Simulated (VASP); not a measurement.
Here is a VASP 6.6.1 calculation.

File POSCAR:

```
Sr2SeO
1.0
    4.1315931108      0.0000000000      0.0000000000
    0.0000000000      4.1315931108      0.0000000000
    0.0000000000      0.0000000000      5.8507434835
O Sr Se
1 2 1
Direct
    0.0000000000      0.0000000000      0.0000000000
    0.0000000000      0.0000000000      0.5000000000
    0.5000000000      0.5000000000      0.0000000000
    0.5000000000      0.5000000000      0.5000000000
```

File INCAR.step1:

```
ALGO     = Normal         # electronic algorithm
EDIFF    = 1E-8           # SCF threshold, eV
ENCUT    = 500            # plane-wave cutoff, eV
GGA      = CA             # functional
ISMEAR   = 0              # smearing method
LASPH    = True           # aspherical terms in the spheres
LCHARG   = False          # write CHGCAR
LREAL    = False          # projectors in reciprocal space
LWAVE    = True           # write WAVECAR
NELM     = 60             # most SCF steps
PREC     = Accurate       # precision mode
SIGMA    = 0.01           # smearing width, eV
```

The input INCAR.step2:

```
ALGO     = Exact          # electronic algorithm
EDIFF    = 1E-8           # SCF threshold, eV
ENCUT    = 500            # plane-wave cutoff, eV
GGA      = CA             # functional
ISMEAR   = 0              # smearing method
ISTART   = 1            
LASPH    = True           # aspherical terms in the spheres
LCHARG   = False          # write CHGCAR
LOPTICS  = True           # frequency-dependent dielectric function
LREAL    = False          # projectors in reciprocal space
LWAVE    = True           # write WAVECAR
NBANDS   = 46             # bands
NELM     = 1              # most SCF steps
PREC     = Accurate       # precision mode
SIGMA    = 0.01           # smearing width, eV
```

INCAR.step3

```
ALGO     = EVGW0          # electronic algorithm
EDIFF    = 1E-8           # SCF threshold, eV
ENCUT    = 500            # plane-wave cutoff, eV
ENCUTGW  = 200.0          # cutoff of the response function
GGA      = CA             # functional
ISMEAR   = 0              # smearing method
ISTART   = 1            
LASPH    = True           # aspherical terms in the spheres
LCHARG   = False          # write CHGCAR
LREAL    = False          # projectors in reciprocal space
LWAVE    = False          # write WAVECAR
NBANDS   = 46             # bands
NBANDSGW = 24           
NELMGW   = 1            
NOMEGA   = 96             # frequency points
OMEGAMAX = 20           
PREC     = Accurate       # precision mode
PRECFOCK = Fast         
SIGMA    = 0.01           # smearing width, eV
```

Contents of KPOINTS:

```
k-points
0
Gamma
  2 2 2
```

Potentials or basis: VASP PAW LDA potentials, release 64 (O_GW, Sr_sv_GW, Se_GW).

Command:

```console
$ cat potpaw_LDA.64/O_GW/POTCAR potpaw_LDA.64/Sr_sv_GW/POTCAR potpaw_LDA.64/Se_GW/POTCAR > POTCAR
$ cp INCAR.step1 INCAR
$ mpirun -np 1 vasp_std > vasp.out
$ cp INCAR.step2 INCAR
$ mpirun -np 1 vasp_std > vasp.out
$ cp INCAR.step3 INCAR
$ mpirun -np 1 vasp_std > vasp.out
```

**Question.** What does it give for the quasiparticle gap?

**Answer.** 2.91 eV.

**Question.** What does it give for the least direct quasiparticle gap?

**Answer.** 2.91 eV.

**Question.** What does it give for the band gap of the starting levels on the mesh?

**Answer.** 1.86 eV.

Caveat: the k points lie up to 0.76 Å⁻¹ apart; bands, screening cutoff and mesh are small and nothing is extrapolated, so the quasiparticle values aren't converged.

Time and hardware: the VASP run behind this (4 atoms in its input) took 5.5 min of wall time on one MPI rank of Intel Xeon 6975P-C (Granite Rapids). The host was shared with other jobs, which can slow a run.
